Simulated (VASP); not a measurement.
The system is Li.

```
Li
1.0
     2.85771    0.00000    0.00000
     0.00000    2.85771    0.00000
     0.00000    0.00000    2.85771
Li
1
Direct
  0.00000 0.00000 0.00000
```

This isn't the form of Li at room conditions, which is bcc.

- Program: VASP 6.6.1
- Task: relaxation of cell and atoms
- Functional: r2SCAN
- Potentials or basis: VASP PAW PBE potentials, release 64 (Li_sv)
- Cutoff: 600 eV
- k mesh: 11 × 11 × 11
- Occupations: fermi-dirac, width 0.1 eV
- Spin: no spin polarisation

At the start: pressure -1.2 GPa; volume 23.34 Å³/atom.

Question: How do energy, volume and symmetry change on relaxing?

Answer: Over 7 steps the energy falls by 10.2 meV/atom and the volume is 20.28 Å³/atom (-13.1 %); space group Pm-3m (No. 221, to 0.1 Å) before and after.

Step by step:
```csv
step,energy change (eV),largest force (eV/Å),pressure (GPa),volume (Å³)
1,0.0000,0.0000,-1.24,23.34
2,-0.0038,0.0000,-0.88,22.74
3,-0.0095,0.0000,-0.36,21.39
4,-0.0041,0.0000,1.02,18.87
5,-0.0106,0.0000,-0.19,20.66
6,-0.0097,0.0000,0.12,20.05
7,-0.0102,0.0000,0.03,20.28
```

Final structure:
```xyz
1
Lattice="2.7271 0.0000 0.0000 0.0000 2.7271 0.0000 0.0000 0.0000 2.7271" Properties=species:S:1:pos:R:3 pbc="T T T"
Li    0.0000    0.0000    0.0000
```

Caveat: the cutoff is under 1.25 times the usual one of these potentials, so pressure, stress and relaxed cells hold a basis-set (Pulay) error; the PAW data sets were made with another functional, which shifts forces and pressure a little.

Run time: the r2SCAN cell relaxation behind this took 4 min on one MPI rank of Intel Xeon (Emerald Rapids). Command: `mpirun -np 1 vasp_std > vasp.out`. The host was shared with other jobs, which can slow a run.
